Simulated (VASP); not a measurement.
# Mo (Im-3m) in VASP: single point with PBEsol

Aim: the single point of Mo with PBEsol.

All numbers are computed with VASP 6.6.1; they aren't measurements. Logs are shortened: lines on timing, memory, paths and dates and some standing lists are left out, and cuts for length are marked.

## Step 1: The cell of the first run

Symmetry: Im-3m, No. 229, cubic system. The conventional cell has a = 3.129 Å, b = 3.129 Å, c = 3.129 Å, α = 90.00°, β = 90.00°, γ = 90.00°. Within 3.6 Å of Mo (site symmetry m-3m) lie 14 Mo at 2.71 to 3.13 Å.

## Step 2: Single point, PBEsol

File INCAR:

```
SYSTEM = Mo
ALGO = Normal
EDIFF = 1E-6
ENCUT = 500
GGA = PS
GGA_COMPAT = .FALSE.
ISIF = 2
ISMEAR = 0
LASPH = .TRUE.
LCHARG = .TRUE.
LELF = .TRUE.
LREAL = .FALSE.
LVHAR = .TRUE.
LWAVE = .FALSE.
NBANDS = 13
NELM = 120
PREC = Accurate
SIGMA = 0.1
```

File KPOINTS:

```
k-points
0
G
  18 18 18
  0 0 0
```

File POSCAR:

```
Mo
1.0
   -1.5647222830      1.5647222830      1.5647222830
    1.5647222830     -1.5647222830      1.5647222830
    1.5647222830      1.5647222830     -1.5647222830
Mo
1
Direct
    0.0000000000      0.0000000000      0.0000000000
```

Potentials or basis: VASP PAW PBE potentials, release 64 (Mo_sv).

Launch:

```sh
cat potpaw_PBE.64/Mo_sv/POTCAR > POTCAR
mpirun -np 1 vasp_std > vasp.out
```

OUTCAR:

```text
SYSTEM = Mo
   EDIFF = 1E-6
   ENCUT = 500
   GGA = PS
   ISIF = 2
   ISMEAR = 0
   LASPH = .TRUE.
   LREAL = .FALSE.
   NELM = 120
   PREC = Accurate

 ion  position               nearest neighbor table
   1  0.000  0.000  0.000-

  LATTYP: Found a body centered cubic cell.
 ALAT       =     3.1294445660

  Lattice vectors:

 A1 = (  -1.5647222830,   1.5647222830,   1.5647222830)
 A2 = (   1.5647222830,  -1.5647222830,   1.5647222830)
 A3 = (   1.5647222830,   1.5647222830,  -1.5647222830)

Analysis of symmetry for initial positions (statically):
=====================================================================
 Subroutine PRICEL returns:
 Original cell was already a primitive cell.

 Routine SETGRP: Setting up the symmetry group for a
 body centered cubic supercell.

 Subroutine GETGRP returns: Found 48 space group operations
 (whereof 48 operations were pure point group operations)
 out of a pool of 48 trial point group operations.

The static configuration has the point symmetry O_h .

Analysis of symmetry for dynamics (positions and initial velocities):
=====================================================================
 Subroutine PRICEL returns:
 Original cell was already a primitive cell.

 Routine SETGRP: Setting up the symmetry group for a
 body centered cubic supercell.

 Subroutine GETGRP returns: Found 48 space group operations
 (whereof 48 operations were pure point group operations)
 out of a pool of 48 trial point group operations.

The dynamic configuration has the point symmetry O_h .

 Subroutine INISYM returns: Found 48 space group operations
 (whereof 48 operations are pure point group operations),
 and found     1 'primitive' translations

----------------------------------------------------------------------------------------

                                     Primitive cell

  volume of cell :      15.3240

  direct lattice vectors                    reciprocal lattice vectors
    -1.564722283  1.564722283  1.564722283     0.000000000  0.319545523  0.319545523
     1.564722283 -1.564722283  1.564722283     0.319545523  0.000000000  0.319545523
     1.564722283  1.564722283 -1.564722283     0.319545523  0.319545523  0.000000000

  length of vectors
     2.710178494  2.710178494  2.710178494     0.451905612  0.451905612  0.451905612

  position of ions in fractional coordinates (direct lattice)
     0.000000000  0.000000000  0.000000000

  ion indices of the primitive-cell ions
   primitive index   ion index
                 1           1

----------------------------------------------------------------------------------------

 KPOINTS: k-points

Automatic generation of k-mesh.
 Grid dimensions read from file:
 generate k-points for:   18   18   18

 Generating k-lattice:

  Cartesian coordinates                     Fractional coordinates (reciprocal lattice)
     0.000000000  0.017752529  0.017752529     0.055555556  0.000000000  0.000000000
     0.017752529  0.000000000  0.017752529     0.000000000  0.055555556  0.000000000
     0.017752529  0.017752529  0.000000000     0.000000000  0.000000000  0.055555556

  Length of vectors
     0.025105867  0.025105867  0.025105867

  Shift w.r.t. Gamma in fractional coordinates (k-lattice)
     0.000000000  0.000000000  0.000000000

 Subroutine IBZKPT returns following result:
 ===========================================

 Found    195 irreducible k-points:

 Following reciprocal coordinates:
            Coordinates               Weight
  0.000000  0.000000  0.000000      1.000000
  0.055556  0.000000  0.000000     12.000000
  0.111111  0.000000  0.000000     12.000000
  0.166667  0.000000  0.000000     12.000000
  0.222222  0.000000  0.000000     12.000000
  0.277778  0.000000  0.000000     12.000000
[... 16 lines left out ...]
  0.333333  0.111111 -0.000000     48.000000
  0.388889  0.111111  0.000000     48.000000
 [... further k-points ...]
   k-points           NKPTS =    195   k-points in BZ     NKDIM =    195   number of bands    NBANDS=     13
   number of dos      NEDOS =    301   number of ions     NIONS =      1
   total plane-waves  NPLWV =   8000
   dimension x,y,z NGX =    20 NGY =   20 NGZ =   20
   dimension x,y,z NGXF=    40 NGYF=   40 NGZF=   40
   ions per type =               1
   NGX,Y,Z   is equivalent  to a cutoff of  12.27, 12.27, 12.27 a.u.
   NGXF,Y,Z  is equivalent  to a cutoff of  24.54, 24.54, 24.54 a.u.
 SYSTEM =  Mo
   PREC   = accura    normal or accurate (medium, high low for compatibility)
   ISTART =      0    job   : 0-new  1-cont  2-samecut
   ICHARG =      2    charge: 1-file 2-atom 10-const
   ISPIN  =      1    spin polarized calculation?
   LNONCOLLINEAR =      F non collinear calculations
   LSORBIT =      F    spin-orbit coupling
   LASPH  =      T    aspherical Exc in radial PAW
   ENCUT  =  500.0 eV  36.75 Ry    6.06 a.u.   4.94  4.94  4.94*2*pi/ulx,y,z
   NELM   =    120;   NELMIN=  2; NELMDL= -5     # of ELM steps
   EDIFF  = 0.1E-05   stopping-criterion for ELM
   LREAL  =      F    real-space projection
   EDIFFG = 0.1E-04   stopping-criterion for IOM
   NSW    =      0    number of steps for IOM
   IBRION =     -1    ionic relax: 0-MD 1-quasi-New 2-CG
   NFREE  =      0    steps in history (QN), initial steepest desc. (CG)
   ISIF   =      2    stress and relaxation
   ISYM   =      2    0-nonsym 1-usesym 2-fastsym
   POTIM  = 0.5000    time-step for ionic-motion
   TEBEG  =    0.0;   TEEND  =   0.0 temperature during run
   PSTRESS=    0.0 pullay stress
   NELECT =      14.0000    total number of electrons
   NUPDOWN=      -1.0000    fix difference up-down
   EMIN   =  10.00;   EMAX   =-10.00  energy-range for DOS
   EFERMI =   0.00;   METHOD = LEGACY
   ISMEAR =     0;   SIGMA  =   0.10  broadening in eV -4-tet -1-fermi 0-gaus
   EFERMI_NEDOS =   21; number of points for ismear=-14 and -15
   IALGO  =     38    algorithm
   IMIX   =      4    mixing-type and parameters
     AMIX     =   0.40;   BMIX     =  1.00
     AMIX_MAG =   1.60;   BMIX_MAG =  1.00
  volume/ion in A,a.u.               =      15.32       103.41
  Fermi-wavevector in a.u.,A,eV,Ry     =   1.588523  3.001874 34.333025  2.523406
  Thomas-Fermi vector in A             =   2.687514
   LORBIT       =      0    0 simple, 1 ext, 2 COOP (PROOUT), +10 PAW based schemes
   GGA     = PS    functional components
   LHFCALC =     F    Hartree Fock is set to
   AEXX    =    0.0000 exact exchange contribution
   IVDW    =     0    specifies the selected vdW correction
   LEPSILON=     F    determine dielectric tensor
   LRPA    =     F    only Hartree local field effects (RPA)
 non-spin polarized calculation
 Gauss-broadening in eV      SIGMA  =   0.10
  energy-cutoff  :      500.00
  volume of cell :       15.32
 maximum number of plane-waves:       402
   NGX =  9   NGY =  9   NGZ =  9

 number of electron      13.9999998 magnetization

 Free energy of the ion-electron system (eV)
  ---------------------------------------------------
  ext. energy  EPLUGINS =         0.00000000
  ---------------------------------------------------
  free energy    TOTEN  =       -11.77797451 eV

  energy without entropy =      -11.77566004  energy(sigma->0) =      -11.77681727

 E-fermi :  12.8065     XC(G=0): -13.6413

 val. band max:       12.8051700707   @ k =  -0.3889   0.4444   0.2778
 cond. band min:      12.8108148012   @ k =   0.3889   0.1111   0.0000
 fundamental gap:      0.0056447305
 Fermi energy:        12.8065460308

 k-point     1 :       0.0000    0.0000    0.0000
  band No.  band energies     occupation
      1     -48.4096      2.00000
      2     -21.6491      2.00000
      3     -21.6491      2.00000
      4     -21.6491      2.00000
      5       5.4369      2.00000
      6      11.3817      2.00000
      7      11.3817      2.00000
      8      11.3817      2.00000
      9      14.4709      0.00000
     10      14.4709      0.00000
     11      27.6242      0.00000
     12      27.6242      0.00000
     13      27.6242      0.00000

 k-point     2 :       0.0556    0.0000    0.0000
  band No.  band energies     occupation
      1     -48.4011      2.00000
      2     -21.6978      2.00000
      3     -21.6640      2.00000
      4     -21.6495      2.00000
      5       5.5777      2.00000
      6      11.3012      2.00000
      7      11.3687      2.00000
      8      11.5140      2.00000
      9      14.3496      0.00000
     10      14.4726      0.00000
     11      27.7327      0.00000
     12      27.8616      0.00000
     13      27.9138      0.00000

 k-point     3 :       0.1111    0.0000    0.0000
  band No.  band energies     occupation
      1     -48.3765      2.00000
      2     -21.8367      2.00000
      3     -21.7068      2.00000
      4     -21.6506      2.00000
      5       5.9788      2.00000
      6      11.0777      2.00000
      7      11.3113      2.00000
      8      11.9055      2.00000
      9      14.0838      0.00000
     10      14.4834      0.00000
     11      27.9952      0.00000
     12      28.5535      0.00000
     13      28.6387      0.00000

 k-point     4 :       0.1667    0.0000    0.0000
  band No.  band energies     occupation
      1     -48.3387      2.00000
      2     -22.0458      2.00000
      3     -21.7718      2.00000
      4     -21.6524      2.00000
      5       6.5673      2.00000
      6      10.7567      2.00000
      7      11.1919      2.00000
      8      12.5397      1.99984
      9      13.8798      0.00000
     10      14.5166      0.00000
     11      28.1918      0.00000
     12      29.3762      0.00000
     13      29.6470      0.00000

 k-point     5 :       0.2222    0.0000    0.0000
  band No.  band energies     occupation
      1     -48.2919      2.00000
      2     -22.2963      2.00000
      3     -21.8506      2.00000
      4     -21.6546      2.00000
      5       7.1873      2.00000
      6      10.3926      2.00000
      7      11.1166      2.00000
      8      13.3870      0.00000
      9      13.8689      0.00000
     10      14.5863      0.00000
     11      27.9770      0.00000
     12      29.4948      0.00000
     13      31.0730      0.00000
[... 257 lines left out ...]
 k-point    22 :       0.2778    0.1111    0.0000
  band No.  band energies     occupation
      1     -48.1814      2.00000
      2     -22.7922      2.00000
      3     -22.0426      2.00000
      4     -21.7219      2.00000
      5       8.0286      2.00000
      6       9.7862      2.00000
      7      11.3924      2.00000
      8      13.9797      0.00000
      9      15.1220      0.00000
     10      16.2977      0.00000
     11      26.5753      0.00000
     12      27.6165      0.00000
     13      32.2375      0.00000

 k-point    23 :       0.3333    0.1111   -0.0000
  band No.  band energies     occupation
      1     -48.1446      2.00000
      2     -22.9538      2.00000
      3     -22.1187      2.00000
      4     -21.7255      2.00000
      5       7.8865      2.00000
      6       9.5741      2.00000
      7      12.1654      2.00000
      8      14.2628      0.00000
      9      15.2997      0.00000
     10      17.4496      0.00000
     11      25.6288      0.00000
     12      26.4129      0.00000
     13      30.9508      0.00000

 k-point    24 :       0.3889    0.1111    0.0000
  band No.  band energies     occupation
      1     -48.1205      2.00000
      2     -23.0579      2.00000
      3     -22.1684      2.00000
      4     -21.7277      2.00000
      5       7.7407      2.00000
      6       9.4439      2.00000
      7      12.8108      0.95186
      8      14.3871      0.00000
      9      15.5650      0.00000
     10      18.3524      0.00000
     11      24.7500      0.00000
     12      25.6532      0.00000
     13      30.0105      0.00000

 [... further k-points ...]

------------------------ aborting loop because EDIFF is reached ----------------------------------------

  FORCE on cell =-STRESS in cart. coord.  units (eV):
  Direction    XX          YY          ZZ          XY          YZ          ZX
  --------------------------------------------------------------------------------------
  -------------------------------------------------------------------------------------
  Total        0.0521197      0.0521197      0.0521197     -0.0000000      0.0000000      0.0000000
  in kB        5.4492978      5.4492978      5.4492978     -0.0000000      0.0000000      0.0000000
  external PRESSURE =       5.4492978 kB  Pullay stress =       0.0000000 kB

 VOLUME and BASIS-vectors are now :
 -----------------------------------------------------------------------------
  energy-cutoff  :      500.00
  volume of cell :       15.32
      direct lattice vectors                 reciprocal lattice vectors
    -1.564722283  1.564722283  1.564722283     0.000000000  0.319545523  0.319545523
     1.564722283 -1.564722283  1.564722283     0.319545523  0.000000000  0.319545523
     1.564722283  1.564722283 -1.564722283     0.319545523  0.319545523  0.000000000

 POSITION                                       TOTAL-FORCE (eV/Angst)
 -----------------------------------------------------------------------------------
      0.00000      0.00000      0.00000        -0.000000     -0.000000      0.000000
 -----------------------------------------------------------------------------------
    total drift:                                0.000000     -0.000000      0.000000

  FREE ENERGIE OF THE ION-ELECTRON SYSTEM (eV)
  ---------------------------------------------------
  free  energy   TOTEN  =       -11.7779745086 eV

  energy  without entropy=      -11.7756600406  energy(sigma->0) =      -11.77681727
```

It used 31 s of CPU time on 1 thread of Intel Xeon 8481C (shared host).

What came out:

```yaml
Free_energy: -11.7780 eV
Pressure: 0.5 GPa
Band_gap_on_the_k_mesh: zero (bands 7 and 8 overlap by 5.53 eV)
```

Caveat: the PAW data sets were made with another functional, which shifts forces and pressure a little.
